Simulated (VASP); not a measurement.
# K3Pd in VASP: notebook

Runs on K3Pd. Level: PBE. Tasks: single point.

Everything below comes from runs of VASP 6.6.1. Logs are shortened: lines on timing, memory, paths and dates and some standing lists are left out, and cuts for length are marked.

### 1 The cell of the first run

The structure is cubic, space group Pm-3m (No. 221). Conventional cell: a = 5.552 Å, b = 5.552 Å, c = 5.552 Å, α = 90.00°, β = 90.00°, γ = 90.00°. Pd (site symmetry m-3m) has 12 K at 3.93 Å within 5.2 Å. K (site symmetry 4/mmm) has 4 Pd at 3.93 Å and 8 K at 3.93 Å within 5.2 Å.

### 2 Single point, PBE

The input, INCAR:

```
SYSTEM = K3Pd
PREC = Accurate ; ENCUT = 520
EDIFF = 1E-7 ; ISMEAR = -1
SIGMA = 0.05 ; LREAL = .FALSE.
LASPH = .TRUE. ; NELM = 80
ALGO = Normal ; ISIF = 2
LWAVE = .FALSE. ; LCHARG = .FALSE.
GGA = PE ; NBANDS = 26
```

The input, KPOINTS:

```
regular mesh
0
G
  5 5 5
  0 0 0
```

The input, POSCAR:

```
K3Pd
1.0
    5.5518050731      0.0000000000      0.0000000000
    0.0000000000      5.5518050731      0.0000000000
    0.0000000000      0.0000000000      5.5518050731
Pd K
1 3
Direct
    0.0000000000      0.0000000000      0.0000000000
    0.0000000000      0.5000000000      0.5000000000
    0.5000000000      0.0000000000      0.5000000000
    0.5000000000      0.5000000000      0.0000000000
```

Potentials or basis: VASP PAW PBE potentials, release 64 (Pd, K_sv).

Command:

```console
> cat potpaw_PBE.64/Pd/POTCAR potpaw_PBE.64/K_sv/POTCAR > POTCAR
> mpirun -np 1 vasp_std > vasp.out
```

OUTCAR:

```text
SYSTEM = K3Pd
   PREC = Accurate
   ENCUT = 520
   EDIFF = 1E-7
   ISMEAR = -1
   LREAL = .FALSE.
   LASPH = .TRUE.
   NELM = 80
   ISIF = 2
   GGA = PE

 ion  position               nearest neighbor table
   1  0.000  0.000  0.000-
   2  0.000  0.500  0.500-
   3  0.500  0.000  0.500-
   4  0.500  0.500  0.000-

  LATTYP: Found a simple cubic cell.
 ALAT       =     5.5518050731

  Lattice vectors:

 A1 = (   5.5518050731,   0.0000000000,   0.0000000000)
 A2 = (   0.0000000000,   5.5518050731,   0.0000000000)
 A3 = (   0.0000000000,   0.0000000000,   5.5518050731)

Analysis of symmetry for initial positions (statically):
=====================================================================
 Subroutine PRICEL returns:
 Original cell was already a primitive cell.

 Routine SETGRP: Setting up the symmetry group for a
 simple cubic supercell.

 Subroutine GETGRP returns: Found 48 space group operations
 (whereof 48 operations were pure point group operations)
 out of a pool of 48 trial point group operations.

The static configuration has the point symmetry O_h .

Analysis of symmetry for dynamics (positions and initial velocities):
=====================================================================
 Subroutine PRICEL returns:
 Original cell was already a primitive cell.

 Routine SETGRP: Setting up the symmetry group for a
 simple cubic supercell.

 Subroutine GETGRP returns: Found 48 space group operations
 (whereof 48 operations were pure point group operations)
 out of a pool of 48 trial point group operations.

The dynamic configuration has the point symmetry O_h .

 Subroutine INISYM returns: Found 48 space group operations
 (whereof 48 operations are pure point group operations),
 and found     1 'primitive' translations

----------------------------------------------------------------------------------------

                                     Primitive cell

  volume of cell :     171.1207

  direct lattice vectors                    reciprocal lattice vectors
     5.551805073  0.000000000  0.000000000     0.180121598  0.000000000  0.000000000
     0.000000000  5.551805073  0.000000000     0.000000000  0.180121598  0.000000000
     0.000000000  0.000000000  5.551805073     0.000000000  0.000000000  0.180121598

[... 62 lines left out ...]
 SYSTEM =  K3Pd
   PREC   = accura    normal or accurate (medium, high low for compatibility)
   ISTART =      0    job   : 0-new  1-cont  2-samecut
   ICHARG =      2    charge: 1-file 2-atom 10-const
   ISPIN  =      1    spin polarized calculation?
   LNONCOLLINEAR =      F non collinear calculations
   LSORBIT =      F    spin-orbit coupling
   LASPH  =      T    aspherical Exc in radial PAW
   ENCUT  =  520.0 eV  38.22 Ry    6.18 a.u.  10.32 10.32 10.32*2*pi/ulx,y,z
   NELM   =     80;   NELMIN=  2; NELMDL= -5     # of ELM steps
   EDIFF  = 0.1E-06   stopping-criterion for ELM
   LREAL  =      F    real-space projection
   EDIFFG = 0.1E-05   stopping-criterion for IOM
   NSW    =      0    number of steps for IOM
   IBRION =     -1    ionic relax: 0-MD 1-quasi-New 2-CG
   NFREE  =      0    steps in history (QN), initial steepest desc. (CG)
   ISIF   =      2    stress and relaxation
   ISYM   =      2    0-nonsym 1-usesym 2-fastsym
   POTIM  = 0.5000    time-step for ionic-motion
   TEBEG  =    0.0;   TEEND  =   0.0 temperature during run
   PSTRESS=    0.0 pullay stress
   NELECT =      37.0000    total number of electrons
   NUPDOWN=      -1.0000    fix difference up-down
   EMIN   =  10.00;   EMAX   =-10.00  energy-range for DOS
   EFERMI =   0.00;   METHOD = LEGACY
   ISMEAR =    -1;   SIGMA  =   0.05  broadening in eV -4-tet -1-fermi 0-gaus
   EFERMI_NEDOS =   21; number of points for ismear=-14 and -15
   IALGO  =     38    algorithm
   IMIX   =      4    mixing-type and parameters
     AMIX     =   0.40;   BMIX     =  1.00
     AMIX_MAG =   1.60;   BMIX_MAG =  1.00
  volume/ion in A,a.u.               =      42.78       288.69
  Fermi-wavevector in a.u.,A,eV,Ry     =   0.982595  1.856835 13.136328  0.965493
  Thomas-Fermi vector in A             =   2.113689
   LORBIT       =      0    0 simple, 1 ext, 2 COOP (PROOUT), +10 PAW based schemes
   GGA     = PE    functional components
[... 5 lines left out ...]
 non-spin polarized calculation
  energy-cutoff  :      520.00
  volume of cell :      171.12
 maximum number of plane-waves:      4633
 NGX is ok and might be reduce to    42
   NGX = 21   NGY = 21   NGZ = 21

 number of electron      36.9999988 magnetization

 Free energy of the ion-electron system (eV)
  ---------------------------------------------------
  ext. energy  EPLUGINS =         0.00000000
  ---------------------------------------------------
  free energy    TOTEN  =        -7.54937302 eV

  energy without entropy =       -7.53478284  energy(sigma->0) =       -7.54207793

 E-fermi :   1.0706     XC(G=0):  -7.1620

 val. band max:        1.0624458876   @ k =   0.4000   0.4000   0.0000
 cond. band min:       1.2157462338   @ k =   0.2000   0.0000   0.0000
 fundamental gap:      0.1533003462
 Fermi energy:         1.0706297948

 k-point     1 :       0.0000    0.0000    0.0000
  band No.  band energies     occupation
      1     -30.7592      2.00000
      2     -30.7183      2.00000
      3     -30.7183      2.00000
      4     -14.3971      2.00000
      5     -14.3971      2.00000
      6     -14.3971      2.00000
[... 279 lines left out ...]
     25       3.5884      0.00000
     26       5.8460      0.00000

------------------------ aborting loop because EDIFF is reached ----------------------------------------

  FORCE on cell =-STRESS in cart. coord.  units (eV):
  Direction    XX          YY          ZZ          XY          YZ          ZX
  --------------------------------------------------------------------------------------
  -------------------------------------------------------------------------------------
  Total       -0.4928681     -0.4928681     -0.4928681      0.0000000      0.0000000      0.0000000
  in kB       -4.6146488     -4.6146488     -4.6146488      0.0000000      0.0000000      0.0000000
  external PRESSURE =      -4.6146488 kB  Pullay stress =       0.0000000 kB

 VOLUME and BASIS-vectors are now :
 -----------------------------------------------------------------------------
  energy-cutoff  :      520.00
  volume of cell :      171.12
      direct lattice vectors                 reciprocal lattice vectors
     5.551805073  0.000000000  0.000000000     0.180121598  0.000000000  0.000000000
     0.000000000  5.551805073  0.000000000     0.000000000  0.180121598  0.000000000
     0.000000000  0.000000000  5.551805073     0.000000000  0.000000000  0.180121598

 POSITION                                       TOTAL-FORCE (eV/Angst)
 -----------------------------------------------------------------------------------
      0.00000      0.00000      0.00000         0.000000      0.000000      0.000000
      0.00000      2.77590      2.77590         0.000000      0.000000      0.000000
      2.77590      0.00000      2.77590         0.000000      0.000000      0.000000
      2.77590      2.77590      0.00000         0.000000      0.000000      0.000000
 -----------------------------------------------------------------------------------
    total drift:                                0.000000     -0.000000     -0.000000

  FREE ENERGIE OF THE ION-ELECTRON SYSTEM (eV)
  ---------------------------------------------------
  free  energy   TOTEN  =        -7.5493730244 eV

  energy  without entropy=       -7.5347828411  energy(sigma->0) =       -7.54207793
```

Wall time 36 s (1 thread of Intel Xeon Platinum 8488C (Sapphire Rapids), shared host); peak memory 0.26 GiB.

Results:

| Property | Result |
| --- | --- |
| Free energy | -7.5494 eV |
| Pressure | -0.5 GPa |

### 3 Single point, PBE (atoms moved at random)

The input, INCAR:

```
PREC = Accurate ; ENCUT = 520
EDIFF = 1E-6 ; ISMEAR = -1
SIGMA = 0.05 ; LREAL = F
LASPH = T ; NELM = 60
ALGO = Fast ; ISIF = 2
LWAVE = F ; LCHARG = T
GGA = PE ; LELF = T
LVHAR = T ; NBANDS = 26
```

The input, KPOINTS:

```
Automatic mesh
0
Gamma
  5 5 5
```

The input, POSCAR:

```
K3Pd
1.0
    5.4450130000      0.0000000000      0.0000000000
    0.0000000000      5.4450130000      0.0000000000
    0.0000000000      0.0000000000      5.4450130000
Pd K
1 3
Direct
    0.0013270000     -0.0059570000      0.0000240000
   -0.0074500000      0.4981300000      0.5115400000
    0.4981510000     -0.0038320000      0.4924790000
    0.4919380000      0.5004190000     -0.0032750000
```

Potentials or basis: VASP PAW PBE potentials, release 64 (Pd, K_sv).

Command:

```console
> cat potpaw_PBE.64/Pd/POTCAR potpaw_PBE.64/K_sv/POTCAR > POTCAR
> mpirun -np 1 vasp_std > vasp.out
```

Run time: 12 min. Hardware: 1 thread of AMD EPYC, shared host; peak memory 0.36 GiB.

Results (log left out):

```yaml
Free_energy: -7.5611 eV
Pressure: 0.0 GPa
Largest_force: 0.048 eV/Å
```

Forces on the atoms (eV/Å):
```
Pd  -0.009  0.000 -0.006
K    0.032 -0.009 -0.031
K   -0.015  0.021 -0.009
K   -0.008 -0.012  0.046
```

Levels at points of the mesh, in eV from the Fermi level:
| k point | band 15 | band 16 | band 17 | band 18 | band 19 | band 20 | band 21 | band 22 | band 23 | band 24 |
| --- | --- | --- | --- | --- | --- | --- | --- | --- | --- | --- |
| (0.00, 0.00, 0.00) | -1.32 | -1.17 | -1.17 | -1.17 | 0.18 | 2.64 | 2.71 | 2.71 | 2.76 | 2.82 |

Caveat: the cell differs from its parent crystal (atoms moved at random).
